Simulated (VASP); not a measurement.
# AlGa3N4 (Pm) in VASP: a series of runs, part 3 of 3

VASP 6.6.1. The steps go on from the part before.

### 5 Single point, PBEsol (the distance across one plane changed)

The input, INCAR:

```
SYSTEM = AlGa3N4
  PREC = Accurate
  ENCUT = 520
  EDIFF = 1E-6
  ISMEAR = 0
  SIGMA = 0.05
  LREAL = Auto
  LASPH = .TRUE.
  NELM = 100
  ALGO = Normal
  ISIF = 2
  LWAVE = .FALSE.
  LCHARG = .FALSE.
  GGA = PS
  NBANDS = 76
```

The input, KPOINTS:

```
regular mesh
0
G
  8 5 3
  0 0 0
```

The input, POSCAR:

```
AlGa3N4
1.0
    0.0000000000     -3.1649847989      0.0000000000
    0.0035856878      0.0000000000     -5.4784941327
   16.2847011062      0.0000000000      0.0041700229
Al Ga N
2 6 8
Direct
    0.5000000000      0.3330113844      0.5340764192
    0.5000000000      0.3327932046      0.2182984150
    0.5000000000      0.6651218341      0.0599399395
    0.5000000000      0.6653400139      0.3757179436
    0.0000000000      0.1684843946      0.0599117349
    0.0000000000      0.1687025744      0.3756897390
    0.0000000000      0.8339701379      0.2180642211
    0.0000000000      0.8341883177      0.5338422252
    0.5000000000      0.6602975705      0.5716746317
    0.5000000000      0.6600793906      0.2558966276
    0.0000000000      0.1740184856      0.5710358841
    0.0000000000      0.1738003058      0.2552578800
    0.0000000000      0.8338515981      0.0982523174
    0.0000000000      0.8340697779      0.4140303215
    0.5000000000      0.3327737337      0.1016591539
    0.5000000000      0.3329919136      0.4174371580
```

Potentials or basis: VASP PAW PBE potentials, release 64 (Al, Ga_d, N).

Command:

```
> cat potpaw_PBE.64/Al/POTCAR potpaw_PBE.64/Ga_d/POTCAR potpaw_PBE.64/N/POTCAR > POTCAR
> mpirun -np 1 vasp_std > vasp.out
```

OUTCAR:

```text
SYSTEM = AlGa3N4
   PREC = Accurate
   ENCUT = 520
   EDIFF = 1E-6
   ISMEAR = 0
   LREAL = Auto
   LASPH = .TRUE.
   NELM = 100
   ISIF = 2
   GGA = PS

 ion  position               nearest neighbor table
   1  0.500  0.333  0.534-   9 1.89  16 1.90  11 1.90  11 1.90
   2  0.500  0.333  0.218-  10 1.89  15 1.90  12 1.90  12 1.90
   3  0.500  0.665  0.060-  13 1.94  13 1.94  15 1.94
   4  0.500  0.665  0.376-  14 1.94  14 1.94  16 1.94  10 1.95
   5  0.000  0.168  0.060-  13 1.94  15 1.94  15 1.94
   6  0.000  0.169  0.376-  14 1.94  16 1.94  16 1.94  12 1.96
   7  0.000  0.834  0.218-  10 1.95  10 1.95  13 1.95  12 1.96
   8  0.000  0.834  0.534-   9 1.95   9 1.95  14 1.95  11 1.96
   9  0.500  0.660  0.572-   1 1.89   8 1.95   8 1.95
  10  0.500  0.660  0.256-   2 1.89   7 1.95   7 1.95   4 1.95
  11  0.000  0.174  0.571-   1 1.90   1 1.90   8 1.96
  12  0.000  0.174  0.255-   2 1.90   2 1.90   7 1.96   6 1.96
  13  0.000  0.834  0.098-   3 1.94   3 1.94   5 1.94   7 1.95
  14  0.000  0.834  0.414-   4 1.94   4 1.94   6 1.94   8 1.95
  15  0.500  0.333  0.102-   2 1.90   3 1.94   5 1.94   5 1.94
  16  0.500  0.333  0.417-   1 1.90   4 1.94   6 1.94   6 1.94

  LATTYP: Found a simple monoclinic cell.
 ALAT       =     5.4784953061
 B/A-ratio  =     0.5777105979
 C/A-ratio  =     2.9724770635
 COS(beta)  =    -0.0003984324

  Lattice vectors:

 A1 = (   0.0035856878,   0.0000000000,  -5.4784941327)
 A2 = (   0.0000000000,  -3.1649847989,   0.0000000000)
 A3 = ( -16.2847011062,   0.0000000000,  -0.0041700229)

Analysis of symmetry for initial positions (statically):
=====================================================================
 Subroutine PRICEL returns:
 Original cell was already a primitive cell.

 Routine SETGRP: Setting up the symmetry group for a
 simple monoclinic supercell.

 Subroutine GETGRP returns: Found  2 space group operations
 (whereof  2 operations were pure point group operations)
 out of a pool of  4 trial point group operations.

The static configuration has the point symmetry C_1h.

Analysis of symmetry for dynamics (positions and initial velocities):
[... 167 lines left out ...]
   IVDW    =     0    specifies the selected vdW correction
   LEPSILON=     F    determine dielectric tensor
   LRPA    =     F    only Hartree local field effects (RPA)
 non-spin polarized calculation
 Gauss-broadening in eV      SIGMA  =   0.05
  energy-cutoff  :      520.00
  volume of cell :      282.37
 maximum number of plane-waves:      7640
 NGX is ok and might be reduce to    24

 number of electron     123.9999945 magnetization

 Free energy of the ion-electron system (eV)
  ---------------------------------------------------
  ext. energy  EPLUGINS =         0.00000000
  ---------------------------------------------------
  free energy    TOTEN  =      -102.82922661 eV

  energy without entropy =     -102.80941298  energy(sigma->0) =     -102.81931980

 E-fermi :   1.9984     XC(G=0):  -8.3528

 val. band max:        1.9726149877   @ k =   0.5000   0.2000   0.3333
 cond. band min:       2.0117038750   @ k =   0.3750  -0.2000   0.3333
 fundamental gap:      0.0390888873
 Fermi energy:         1.9983520446

 k-point     1 :       0.0000    0.0000    0.0000
  band No.  band energies     occupation
      1     -15.5832      2.00000
      2     -15.0070      2.00000
      3     -14.5171      2.00000
      4     -13.8373      2.00000
      5     -13.7711      2.00000
      6     -13.6374      2.00000
[... 1837 lines left out ...]
     73       8.1339      0.00000
     74       8.2923      0.00000

 [... further k-points ...]

 [bands above 74 left out]

------------------------ aborting loop because EDIFF is reached ----------------------------------------

  FORCE on cell =-STRESS in cart. coord.  units (eV):
  Direction    XX          YY          ZZ          XY          YZ          ZX
  --------------------------------------------------------------------------------------
  -------------------------------------------------------------------------------------
  Total        1.7460250     -2.1198887     -2.1833249      0.0000000      0.0000000     -0.0013450
  in kB        9.9071410    -12.0284856    -12.3884295      0.0000000      0.0000000     -0.0076315
  external PRESSURE =      -4.8365914 kB  Pullay stress =       0.0000000 kB

 VOLUME and BASIS-vectors are now :
 -----------------------------------------------------------------------------
  energy-cutoff  :      520.00
  volume of cell :      282.37
      direct lattice vectors                 reciprocal lattice vectors
     0.000000000 -3.164984799  0.000000000     0.000000000 -0.315957284  0.000000000
     0.003585688  0.000000000 -5.478494133     0.000046741  0.000000000 -0.182531880
    16.284701106  0.000000000  0.004170023     0.061407319  0.000000000  0.000040191

 POSITION                                       TOTAL-FORCE (eV/Angst)
 -----------------------------------------------------------------------------------
      8.69847     -1.58249     -1.82217         1.898989      0.000000      0.152405
      3.55612     -1.58249     -1.82230         1.136007      0.000000      0.024482
      0.97849     -1.58249     -3.64362         0.156368      0.000000      0.074722
      6.12084     -1.58249     -3.64349         1.023249      0.000000      0.000911
      0.97625      0.00000     -0.92279         0.190077      0.000000     -0.078385
      6.11860      0.00000     -0.92267         1.016574      0.000000     -0.015050
[... 8 lines left out ...]
      1.65668     -1.58249     -1.82268        -0.631544      0.000000     -0.002479
      6.79903     -1.58249     -1.82255        -1.094530      0.000000      0.044684
 -----------------------------------------------------------------------------------
    total drift:                                0.006483     -0.000000     -0.000002

  FREE ENERGIE OF THE ION-ELECTRON SYSTEM (eV)
  ---------------------------------------------------
  free  energy   TOTEN  =      -102.8292266115 eV

  energy  without entropy=     -102.8094129808  energy(sigma->0) =     -102.81931980
```

stdout:

```text
POSCAR found type information on POSCAR AlGaN
 POSCAR found :  3 types and      16 ions
 scaLAPACK will be used
 -----------------------------------------------------------------------------
|                                                                             |
|                                                                             |
|     You enforced a specific xc type in the INCAR file but a different       |
|     I HOPE YOU KNOW WHAT YOU ARE DOING!                                     |
|                                                                             |
 -----------------------------------------------------------------------------

 LDA part: xc-table for (Slater+PW92), standard interpolation
 POSCAR, INCAR and KPOINTS ok, starting setup
 FFT: planning ... GRIDC
 FFT: planning ... GRID_SOFT
 FFT: planning ... GRID
 WAVECAR not read
 entering main loop
```

Wall time 47 min (1 thread of Intel Xeon Platinum 8375C at 2.90GHz (Ice Lake), shared host); peak memory 0.67 GiB.

What came out:

```yaml
Free_energy: -102.8292 eV
Pressure: -0.5 GPa
Largest_force: 2.117 eV/Å
Band_gap_on_the_k_mesh: zero (bands 62 and 63 overlap by 0.25 eV)
```

Forces on the atoms (eV/Å):
```
Al   1.899  0.000  0.152
Al   1.136  0.000  0.024
Ga   0.156  0.000  0.075
Ga   1.023  0.000  0.001
Ga   0.190  0.000 -0.078
Ga   1.017  0.000 -0.015
Ga   1.130  0.000 -0.018
Ga   2.111  0.000 -0.155
N   -1.385  0.000 -0.081
N   -0.902  0.000  0.019
N   -1.617  0.000  0.079
N   -0.966  0.000 -0.025
N   -0.889  0.000  0.005
N   -1.178  0.000 -0.025
N   -0.632  0.000 -0.002
N   -1.095  0.000  0.045
```

Levels at points of the mesh, in eV from the Fermi level:
```
           k point  band 59  band 60  band 61  band 62  band 63  band 64  band 65  band 66
(0.00, 0.00, 0.00)    -0.86    -0.25    -0.12     0.18     0.24     0.33     2.34     2.67
(0.50, 0.00, 0.00)    -1.94    -1.86    -0.03     0.01     0.53     0.64     4.19     4.37
```

Caveat: the cell differs from its parent crystal (the distance across one plane changed); semilocal functionals underestimate gaps, and a narrow one can read as zero; the PAW data sets were made with another functional, which shifts forces and pressure a little.

### 6 Overview

```csv
cell,gap on the mesh (eV),pressure (GPa),largest force (eV/Å)
"a = 3.165, b = 5.478, c = 9.985 Å, 16 atoms",2.33,9.8,7.91
"a = 3.165, b = 5.478, c = 10.135 Å, 16 atoms",2.40,3.5,2.63
"a = 3.165, b = 5.478, c = 10.535 Å, 16 atoms",1.94,-3.1,1.64
"a = 3.165, b = 5.478, c = 16.285 Å, 16 atoms",none,-0.5,2.12
```

Alike in all rows: task single point; level PBEsol; potentials or basis VASP PAW PBE potentials, release 64 (Al, Ga_d, N); no spin polarisation; k mesh 8 × 5 × 3; cutoff (eV) 520; smearing gaussian 0.05 eV.

Caveats: the PAW data sets were made with another functional, which shifts forces and pressure a little; the stress differs along the axes, from 2 to 26 GPa (at least some runs); the stress differs along the axes, from 1 to 9 GPa (at least some runs); the stress differs along the axes, from -8 to -1 GPa (at least some runs); semilocal functionals underestimate gaps, and a narrow one can read as zero (at least some runs).

Absolute energies hang on the potentials; compare differences alone.

The gap in the log of VASP goes by the Fermi energy; the results here count the filled bands.